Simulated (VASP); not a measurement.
Input of a VASP 6.6.1 run:

Contents of INCAR:

```
SYSTEM = LiCl
PREC = Accurate
ENCUT = 750
EDIFF = 1E-6
ISMEAR = 0
SIGMA = 0.01
LREAL = .False.
LASPH = .True.
NELM = 120
ALGO = Normal
ISIF = 2
LWAVE = .False.
LCHARG = .True.
LELF = .True.
LVHAR = .True.
NBANDS = 12
GGA_COMPAT = .False.
```

Contents of KPOINTS:

```
Automatic mesh
0
Gamma
  8 8 8
  0 0 0
```

File POSCAR:

```
LiCl
1.0
    0.0000000000      2.5603000000      2.5603000000
    2.5603000000      0.0000000000      2.5603000000
    2.5603000000      2.5603000000      0.0000000000
Li Cl
1 1
Direct
    0.0000000000      0.0000000000      0.0000000000
    0.5000000000      0.5000000000      0.5000000000
```

Potentials or basis: VASP PAW LDA potentials, release 64 (Li_sv, Cl).

The run is started by

```sh
$ cat potpaw_LDA.64/Li_sv/POTCAR potpaw_LDA.64/Cl/POTCAR > POTCAR
$ mpirun -np 1 vasp_std > vasp.out
```

(1) Estimate the band gap on the k mesh.

(2) What does it give for the pressure?

Answers

(1) 6.03 eV.

(2) -3.2 GPa.

Caveat: the cell stands under tension.

The LDA single point behind this (2 atoms in its input) took 10 s on one MPI rank of Intel Xeon 8481C. The host was shared, so the time is rough.
